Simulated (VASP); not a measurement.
# MnO2 (P-3m1) in VASP: further runs

MnO2 is run at these levels: LDA; tasks: single point.

All numbers are computed with VASP 6.6.1; they aren't measurements. Logs are shortened: lines on timing, memory, paths and dates and some standing lists are left out, and cuts for length are marked.

## (1) The cell of the first run

It takes space group P-3m1 (No. 164, trigonal). The conventional cell has a = 2.674 Å, b = 2.674 Å, c = 4.307 Å, α = 90.00°, β = 90.00°, γ = 120.00°. Mn (site symmetry -3m) has 6 O at 1.78 Å within 2.4 Å. Within 2.4 Å of O (site symmetry 3m) lie 3 Mn at 1.78 Å and 3 O at 2.35 Å.

## (2) Single point, LDA (8.89 Å³/atom)

Input file INCAR:

```
PREC = Accurate ; ENCUT = 520
EDIFF = 1E-6 ; ISMEAR = -1
SIGMA = 0.03 ; LREAL = False
LASPH = True ; NELM = 80
ALGO = Normal ; ISIF = 2
LWAVE = False ; LCHARG = False
NBANDS = 20
```

Input file KPOINTS:

```
Automatic mesh
0
Gamma
  11 11 6
```

Input file POSCAR:

```
MnO2
1.0
    2.6737290748      0.0000000000      0.0000000000
   -1.3368645374      2.3155173016      0.0000000000
    0.0000000000      0.0000000000      4.3068408523
Mn O
1 2
Direct
    0.0000000000      0.0000000000      0.5000000000
    0.6666666667      0.3333333333      0.2937074300
    0.3333333333      0.6666666667      0.7062925700
```

Potentials or basis: VASP PAW LDA potentials, release 64 (Mn_pv, O).

Launch:

```bash
> cat potpaw_LDA.64/Mn_pv/POTCAR potpaw_LDA.64/O/POTCAR > POTCAR
> mpirun -np 1 vasp_std > vasp.out
```

OUTCAR:

```text
PREC = Accurate
   ENCUT = 520
   EDIFF = 1E-6
   ISMEAR = -1
   LREAL = False
   LASPH = True
   NELM = 80
   ISIF = 2

 ion  position               nearest neighbor table
   1  0.000  0.000  0.500-   2 1.78   3 1.78   3 1.78   2 1.78   2 1.78   3 1.78
   2  0.667  0.333  0.294-   1 1.78   1 1.78   1 1.78
   3  0.333  0.667  0.706-   1 1.78   1 1.78   1 1.78

  LATTYP: Found a hexagonal cell.
 ALAT       =     2.6737290748
 C/A-ratio  =     1.6107992739

  Lattice vectors:

 A1 = (   2.6737290748,   0.0000000000,   0.0000000000)
 A2 = (  -1.3368645374,   2.3155173016,   0.0000000000)
 A3 = (   0.0000000000,   0.0000000000,   4.3068408523)

Analysis of symmetry for initial positions (statically):
=====================================================================
 Subroutine PRICEL returns:
 Original cell was already a primitive cell.

 Routine SETGRP: Setting up the symmetry group for a
 hexagonal supercell.

 Subroutine GETGRP returns: Found 12 space group operations
 (whereof 12 operations were pure point group operations)
 out of a pool of 24 trial point group operations.

The static configuration has the point symmetry D_3d.

Analysis of symmetry for dynamics (positions and initial velocities):
=====================================================================
 Subroutine PRICEL returns:
 Original cell was already a primitive cell.

 Routine SETGRP: Setting up the symmetry group for a
 hexagonal supercell.

 Subroutine GETGRP returns: Found 12 space group operations
 (whereof 12 operations were pure point group operations)
 out of a pool of 24 trial point group operations.

The dynamic configuration has the point symmetry D_3d.

 Subroutine INISYM returns: Found 12 space group operations
 (whereof 12 operations are pure point group operations),
 and found     1 'primitive' translations

----------------------------------------------------------------------------------------

                                     Primitive cell

  volume of cell :      26.6639

  direct lattice vectors                    reciprocal lattice vectors
     2.673729075  0.000000000  0.000000000     0.374009472  0.215934469  0.000000000
    -1.336864537  2.315517302  0.000000000     0.000000000  0.431868939  0.000000000
     0.000000000  0.000000000  4.306840852     0.000000000  0.000000000  0.232188751

  length of vectors
     2.673729075  2.673729075  4.306840852     0.431868939  0.431868939  0.232188751

  position of ions in fractional coordinates (direct lattice)
     0.000000000  0.000000000  0.500000000
     0.666666667  0.333333333  0.293707430
     0.333333333  0.666666667  0.706292570

  ion indices of the primitive-cell ions
   primitive index   ion index
                 1           1
                 2           2
                 3           3

----------------------------------------------------------------------------------------

 KPOINTS: Automatic mesh

Automatic generation of k-mesh.
 Grid dimensions read from file:
 generate k-points for:   11   11    6

 Generating k-lattice:

  Cartesian coordinates                     Fractional coordinates (reciprocal lattice)
     0.034000861  0.019630406  0.000000000     0.090909091 -0.000000000  0.000000000
     0.000000000  0.039260813  0.000000000     0.000000000  0.090909091  0.000000000
     0.000000000  0.000000000  0.038698125     0.000000000  0.000000000  0.166666667

  Length of vectors
     0.039260813  0.039260813  0.038698125

  Shift w.r.t. Gamma in fractional coordinates (k-lattice)
     0.000000000  0.000000000  0.000000000

 Subroutine IBZKPT returns following result:
 ===========================================

 Found     84 irreducible k-points:

 Following reciprocal coordinates:
            Coordinates               Weight
  0.000000  0.000000  0.000000      1.000000
  0.090909 -0.000000  0.000000      6.000000
  0.181818  0.000000  0.000000      6.000000
  0.272727  0.000000  0.000000      6.000000
  0.363636  0.000000  0.000000      6.000000
  0.454545  0.000000  0.000000      6.000000
[... 16 lines left out ...]
  0.000000  0.272727  0.166667      6.000000
  0.363636  0.000000  0.166667      6.000000
 [... further k-points ...]
   k-points           NKPTS =     84   k-points in BZ     NKDIM =     84   number of bands    NBANDS=     20
   number of dos      NEDOS =    301   number of ions     NIONS =      3
   total plane-waves  NPLWV =  12800
   dimension x,y,z NGX =    20 NGY =   20 NGZ =   32
   dimension x,y,z NGXF=    40 NGYF=   40 NGZF=   64
   ions per type =               1   2
   NGX,Y,Z   is equivalent  to a cutoff of  12.44, 12.44, 12.35 a.u.
   NGXF,Y,Z  is equivalent  to a cutoff of  24.87, 24.87, 24.70 a.u.
 SYSTEM =  unknown system
   PREC   = accura    normal or accurate (medium, high low for compatibility)
   ISTART =      0    job   : 0-new  1-cont  2-samecut
   ICHARG =      2    charge: 1-file 2-atom 10-const
   ISPIN  =      1    spin polarized calculation?
   LNONCOLLINEAR =      F non collinear calculations
   LSORBIT =      F    spin-orbit coupling
   LASPH  =      T    aspherical Exc in radial PAW
   ENCUT  =  520.0 eV  38.22 Ry    6.18 a.u.   4.97  4.97  8.01*2*pi/ulx,y,z
   NELM   =     80;   NELMIN=  2; NELMDL= -5     # of ELM steps
   EDIFF  = 0.1E-05   stopping-criterion for ELM
   LREAL  =      F    real-space projection
   EDIFFG = 0.1E-04   stopping-criterion for IOM
   NSW    =      0    number of steps for IOM
   IBRION =     -1    ionic relax: 0-MD 1-quasi-New 2-CG
   NFREE  =      0    steps in history (QN), initial steepest desc. (CG)
   ISIF   =      2    stress and relaxation
   ISYM   =      2    0-nonsym 1-usesym 2-fastsym
   POTIM  = 0.5000    time-step for ionic-motion
   TEBEG  =    0.0;   TEEND  =   0.0 temperature during run
   PSTRESS=    0.0 pullay stress
   NELECT =      25.0000    total number of electrons
   NUPDOWN=      -1.0000    fix difference up-down
   EMIN   =  10.00;   EMAX   =-10.00  energy-range for DOS
   EFERMI =   0.00;   METHOD = LEGACY
   ISMEAR =    -1;   SIGMA  =   0.03  broadening in eV -4-tet -1-fermi 0-gaus
   EFERMI_NEDOS =   21; number of points for ismear=-14 and -15
   IALGO  =     38    algorithm
   IMIX   =      4    mixing-type and parameters
     AMIX     =   0.40;   BMIX     =  1.00
     AMIX_MAG =   1.60;   BMIX_MAG =  1.00
  volume/ion in A,a.u.               =       8.89        59.98
  Fermi-wavevector in a.u.,A,eV,Ry     =   1.602311  3.027928 34.931595  2.567400
  Thomas-Fermi vector in A             =   2.699152
   LORBIT       =      0    0 simple, 1 ext, 2 COOP (PROOUT), +10 PAW based schemes
   GGA     = CA    functional components
   LHFCALC =     F    Hartree Fock is set to
   AEXX    =    0.0000 exact exchange contribution
   IVDW    =     0    specifies the selected vdW correction
   LEPSILON=     F    determine dielectric tensor
   LRPA    =     F    only Hartree local field effects (RPA)
 non-spin polarized calculation
  energy-cutoff  :      520.00
  volume of cell :       26.66
 maximum number of plane-waves:       742
   NGX =  9   NGY =  9   NGZ = 17

 number of electron      24.9999997 magnetization

 Free energy of the ion-electron system (eV)
  ---------------------------------------------------
  ext. energy  EPLUGINS =         0.00000000
  ---------------------------------------------------
  free energy    TOTEN  =       -25.12826862 eV

  energy without entropy =      -25.11599164  energy(sigma->0) =      -25.12213013

 E-fermi :   5.6790     XC(G=0): -12.5442

 val. band max:        5.6768396025   @ k =   0.3636   0.1818   0.0000
 cond. band min:       5.6815152713   @ k =  -0.1818  -0.4545   0.1667
 fundamental gap:      0.0046756688
 Fermi energy:         5.6789888365

 k-point     1 :       0.0000    0.0000    0.0000
  band No.  band energies     occupation
      1     -42.9804      2.00000
      2     -42.9804      2.00000
      3     -42.8072      2.00000
      4     -15.7745      2.00000
      5     -12.4612      2.00000
      6      -2.2345      2.00000
[... 12 lines left out ...]
     19      22.1427      0.00000
     20      27.1482      0.00000

 k-point     2 :       0.0909   -0.0000    0.0000
  band No.  band energies     occupation
      1     -43.0139      2.00000
      2     -42.9875      2.00000
      3     -42.8011      2.00000
      4     -15.6191      2.00000
      5     -12.5270      2.00000
      6      -2.0680      2.00000
[... 12 lines left out ...]
     19      22.1813      0.00000
     20      26.0511      0.00000

 k-point     3 :       0.1818    0.0000    0.0000
  band No.  band energies     occupation
      1     -43.1031      2.00000
      2     -43.0066      2.00000
      3     -42.7848      2.00000
      4     -15.1872      2.00000
      5     -12.7009      2.00000
      6      -1.7662      2.00000
[... 12 lines left out ...]
     19      22.1503      0.00000
     20      24.3884      0.00000

 k-point     4 :       0.2727    0.0000    0.0000
  band No.  band energies     occupation
      1     -43.2184      2.00000
      2     -43.0315      2.00000
      3     -42.7633      2.00000
      4     -14.5852      2.00000
      5     -12.9188      2.00000
      6      -1.7996      2.00000
[... 12 lines left out ...]
     19      21.4002      0.00000
     20      23.6356      0.00000

 k-point     5 :       0.3636    0.0000    0.0000
  band No.  band energies     occupation
      1     -43.3229      2.00000
      2     -43.0542      2.00000
      3     -42.7436      2.00000
      4     -14.0069      2.00000
      5     -13.0810      2.00000
      6      -2.1966      2.00000
[... 12 lines left out ...]
     19      20.6554      0.00000
     20      23.2644      0.00000
[... 353 lines left out ...]
      6      -2.0084      2.00000
[... 12 lines left out ...]
     19      21.6180      0.00000
     20      24.5565      0.00000

 k-point    22 :       0.2727    0.0000    0.1667
  band No.  band energies     occupation
      1     -43.2184      2.00000
      2     -43.0315      2.00000
      3     -42.7635      2.00000
      4     -14.5353      2.00000
      5     -12.9878      2.00000
      6      -1.8811      2.00000
[... 12 lines left out ...]
     19      22.0520      0.00000
     20      23.2311      0.00000

 k-point    23 :       0.0000    0.2727    0.1667
  band No.  band energies     occupation
      1     -43.2184      2.00000
      2     -43.0315      2.00000
      3     -42.7635      2.00000
      4     -14.5652      2.00000
      5     -12.9393      2.00000
      6      -2.0509      2.00000
[... 12 lines left out ...]
     19      21.0850      0.00000
     20      23.7799      0.00000

 k-point    24 :       0.3636    0.0000    0.1667
  band No.  band energies     occupation
      1     -43.3228      2.00000
      2     -43.0542      2.00000
      3     -42.7437      2.00000
      4     -13.9510      2.00000
      5     -13.1465      2.00000
      6      -2.2613      2.00000
[... 12 lines left out ...]
     19      21.3898      0.00000
     20      23.1063      0.00000

 [... further k-points ...]

------------------------ aborting loop because EDIFF is reached ----------------------------------------

  FORCE on cell =-STRESS in cart. coord.  units (eV):
  Direction    XX          YY          ZZ          XY          YZ          ZX
  --------------------------------------------------------------------------------------
  -------------------------------------------------------------------------------------
  Total        6.9166989      6.9166989      5.0480388     -0.0000000      0.0000000      0.0000000
  in kB      415.6092451    415.6092451    303.3255615     -0.0000000      0.0000000      0.0000000
  external PRESSURE =     378.1813506 kB  Pullay stress =       0.0000000 kB

 VOLUME and BASIS-vectors are now :
 -----------------------------------------------------------------------------
  energy-cutoff  :      520.00
  volume of cell :       26.66
      direct lattice vectors                 reciprocal lattice vectors
     2.673729075  0.000000000  0.000000000     0.374009472  0.215934469  0.000000000
    -1.336864537  2.315517302  0.000000000     0.000000000  0.431868939  0.000000000
     0.000000000  0.000000000  4.306840852     0.000000000  0.000000000  0.232188751

 POSITION                                       TOTAL-FORCE (eV/Angst)
 -----------------------------------------------------------------------------------
      0.00000      0.00000      2.15342        -0.000000      0.000000      0.000000
      1.33686      0.77184      1.26495         0.000000      0.000000     -2.908172
     -0.00000      1.54368      3.04189        -0.000000     -0.000000      2.908172
 -----------------------------------------------------------------------------------
    total drift:                                0.000000     -0.000000      0.000000

  FREE ENERGIE OF THE ION-ELECTRON SYSTEM (eV)
  ---------------------------------------------------
  free  energy   TOTEN  =       -25.1282686204 eV

  energy  without entropy=      -25.1159916450  energy(sigma->0) =      -25.12213013
```

It took 26 s on 1 thread of AMD EPYC 7R13 (Zen 3), shared host; peak memory 0.12 GiB.

What came out:

```
Free energy            : -25.1283 eV
Pressure               : 37.8 GPa
Largest force          : 2.908 eV/Å
Band gap on the k mesh : zero (an odd number of electrons rules out a gap without spin polarisation)
```

Forces in eV/Å, atoms in the order of the input:
```
Mn   0.000  0.000  0.000
O    0.000  0.000 -2.908
O    0.000  0.000  2.908
```

Stress tensor (GPa, compression positive):
```
41.56  0.00  0.00
 0.00 41.56  0.00
 0.00  0.00 30.33
```

Caveat: the cell stands under pressure; an odd number of electrons without spin polarisation forces a metal; a magnetic or distorted state may lie lower; the run has no spin polarisation; semilocal functionals often make such compounds metallic where correlation or magnetic order opens a gap, which also shifts bond lengths. With open d or f shells a metallic result of LDA can be an artefact of self-interaction; +U or a hybrid may open a gap.

(Continued in part 2 of 2.)
